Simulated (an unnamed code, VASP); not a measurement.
**One calculation of ZrBr2Cl, two programs**

```xyz
4
Lattice="3.6276 0.0000 0.0000 -1.8138 3.1416 0.0000 0.0000 0.0000 12.5323" Properties=species:S:1:pos:R:3 pbc="T T T"
Zr    0.0000    0.0000    0.0000
Br    0.0000    0.0000   10.0713
Br    0.0000    0.0000    2.4610
Cl    0.0000    0.0000    6.2662
```

Alike in both runs: functional PBE; k mesh 15 × 15 × 4; occupations gaussian, width 0.1 eV; no spin polarisation.

The unnamed code relaxed the structure, and its values are those at the end. VASP's run is a single point on that final structure, the one shown.

|  | VASP | unnamed code |
| --- | --- | --- |
| version | VASP 6.6.1 | unnamed code |
| potentials or method | VASP PAW PBE potentials, release 64 (Zr_sv, Br, Cl) | scalar-relativistic, plane waves, PAW |
| plane-wave cutoff (eV) | 520 | 420 |
| valence electrons in the cell | 33 | 33 |

|  | VASP | unnamed code | unnamed code less VASP |
| --- | --- | --- | --- |
| gap on the k mesh at the Fermi level (eV) | none | none | - |
| pressure (GPa) | 0.0 | 0.0 | 0.00 |
| rms of the force components (eV/Å) | 0.004 | 0.000 | -0.0042 |

A gap of «none» marks a metal or a gap that the smearing closes. With one functional, cell and mesh, what is left measures potentials, basis and numerics.

Cost of the runs:

|  | unnamed code | VASP |
| --- | --- | --- |
| wall time | 18 s | not given |
| run on | 1 thread | 1 core |
| processor | Intel Xeon 6975P-C (Granite Rapids) | Intel Xeon 6975P-C (Granite Rapids) |
| launch command | `dft run input.yaml --threads 1 --pin off --max-ram 2048MiB --backend cpu --events-out ev --progress --plain --runs-dir out` | `mpirun -np 1 vasp_std > vasp.out` |

Each time is that of a single run on a shared host, so it is rough. The unnamed code's time covers its whole relaxation, of 2 steps. The unnamed code was a development build. These times show the scale of the cost.
